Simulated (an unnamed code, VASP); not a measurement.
# Two plane-wave programs on GeCl2

```
Ge Cl
1.0
     3.15761    0.00000    0.00000
    -1.57881    2.73457    0.00000
     0.00000    0.00000    5.05218
Ge Cl
1 2
Cartesian
  0.0000 0.0000 0.0000
  0.0000 1.8230 1.2630
  1.5788 0.9115 3.7891
```

Alike in both runs: task relaxation of cell and atoms; functional PBE; k mesh 13 × 13 × 7; occupations fermi-dirac, width 0.08 eV; no spin polarisation.

|  | VASP | unnamed code |
| --- | --- | --- |
| version | VASP 6.6.1 | unnamed code |
| potentials or method | VASP PAW PBE potentials, release 64 (Ge_d, Cl) | PAW with the unnamed code's default frozen-core files, scalar-relativistic |
| plane-wave cutoff (eV) | 600 | 420 |
| valence electrons in the cell | 28 | 28 |

```csv
,VASP,unnamed code,unnamed code less VASP
relaxed volume (Å³/atom),29.82,30.45,+0.626
relaxed length of the cell vector where the two differ most in proportion (Å),6.676,6.791,+0.1156
```

Noted on VASP's run: the volume moved by over 15 %.

Run times:

- unnamed code: 81 s of wall time on 1 thread (processor not recorded), started by `dft run input.yaml --threads 1 --pin off --max-ram 3072MiB --backend cpu --events-out ev --progress --plain --runs-dir out`.

Each run was timed once on a host shared with other jobs, which can slow it. The unnamed code's time covers its whole relaxation, of 21 steps. The unnamed code was a development build. These times show the scale of the cost.
